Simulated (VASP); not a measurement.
**VO2: single point with PBE**

VO2:

```xyz
6
Lattice="4.5823 0.0000 0.0000 0.0000 4.5823 0.0000 0.0000 0.0000 2.7581" Properties=species:S:1:pos:R:3 pbc="T T T"
V     0.0000    0.0000    0.0000
V     2.2911    2.2911    1.3791
O     1.3635    1.3635    0.0000
O     0.9276    3.6546    1.3791
O     3.2188    3.2188    0.0000
O     3.6546    0.9276    1.3791
```

* Program: VASP 6.6.1
* Task: single point
* Functional: PBE
* Potentials or basis: VASP PAW PBE potentials, release 64 (V_sv, O)
* Cutoff: 600 eV
* k mesh: 6 × 6 × 10
* Occupations: gaussian, width 0.05 eV
* Spin: no spin polarisation

| Item | Value |
| --- | --- |
| Pressure | 5.7 GPa |
| Largest force | 0.036 eV/Å |
| Band gap on the k mesh | zero (bands 25 and 26 overlap by 1.48 eV) |

Forces in eV/Å, atoms in the order of the input:
```
V    0.000  0.000  0.000
V    0.000  0.000  0.000
O   -0.026 -0.026  0.000
O    0.026 -0.026  0.000
O    0.026  0.026  0.000
O   -0.026  0.026  0.000
```

Stress tensor (GPa, compression positive):
```
5.53 0.00 0.00
0.00 5.53 0.00
0.00 0.00 5.96
```

Levels at points of the mesh, in eV from the Fermi level:
```
           k point  band 21  band 22  band 23  band 24  band 25  band 26  band 27  band 28  band 29  band 30
(0.00, 0.00, 0.00)    -2.26    -2.26    -2.21    -1.78    -0.72    -0.71     0.10     0.10     0.13     2.05
(0.50, 0.00, 0.00)    -3.22    -3.22    -2.50    -2.50    -0.08    -0.08     0.68     0.68     1.35     1.35
(0.50, 0.50, 0.00)    -3.13    -3.13    -2.82    -2.82    -0.77    -0.77     0.12     0.12     1.71     1.71
(0.00, 0.00, 0.50)    -4.19    -4.19    -3.39    -3.39     0.70     0.70     1.17     1.17     1.23     1.23
(0.50, 0.00, 0.50)    -4.00    -4.00    -2.83    -2.83    -0.53    -0.53     1.17     1.17     1.51     1.51
(0.50, 0.50, 0.50)    -3.18    -3.18    -2.51    -2.51     0.38     0.38     0.61     0.61     1.22     1.22
```

It took 3 min on 1 thread of Intel Xeon 8259CL, with other jobs on the host, peak memory 0.26 GiB.

Caveat: the cell stands under pressure; the run has no spin polarisation; semilocal functionals often make such compounds metallic where correlation or magnetic order opens a gap, which also shifts bond lengths. With open d or f shells a metallic result of PBE can be an artefact of self-interaction; +U or a hybrid may open a gap.
